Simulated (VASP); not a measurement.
I, 1 atom in the cell. Symmetry: Fmmm, No. 69, orthorhombic system. The conventional cell has a = 4.392 Å, b = 4.592 Å, c = 7.407 Å, α = 90.00°, β = 90.00°, γ = 90.00°. I (site symmetry mmm) has 14 I at 3.18 to 4.39 Å within 4.4 Å. 

* Program: VASP 6.6.1
* Task: single point
* Functional: PBEsol
* Potentials or basis: VASP PAW PBE potentials, release 64 (I)
* Cutoff: 500 eV
* k mesh: 11 × 11 × 11
* Occupations: gaussian, width 0.05 eV
* Spin: no spin polarisation
* Dipole correction: no
* Further INCAR settings: ALGO = Normal; EDIFF = 1e-06; NBANDS = 10

Potentials or basis: VASP PAW PBE potentials, release 64 (I).

Launch:

```bash
$ cat potpaw_PBE.64/I/POTCAR > POTCAR
$ mpirun -np 1 vasp_std > vasp.out
```

Hardware: 1 thread of AMD EPYC 7R43 64-Core Processor (Zen 3), on a shared host.

Estimate the wall time of this run.

Wall time 67 s on 1 thread of AMD EPYC 7R43 64-Core Processor (Zen 3), with other jobs on the host, peak memory 0.18 GiB. Counts: scf iterations 10, k points 216.
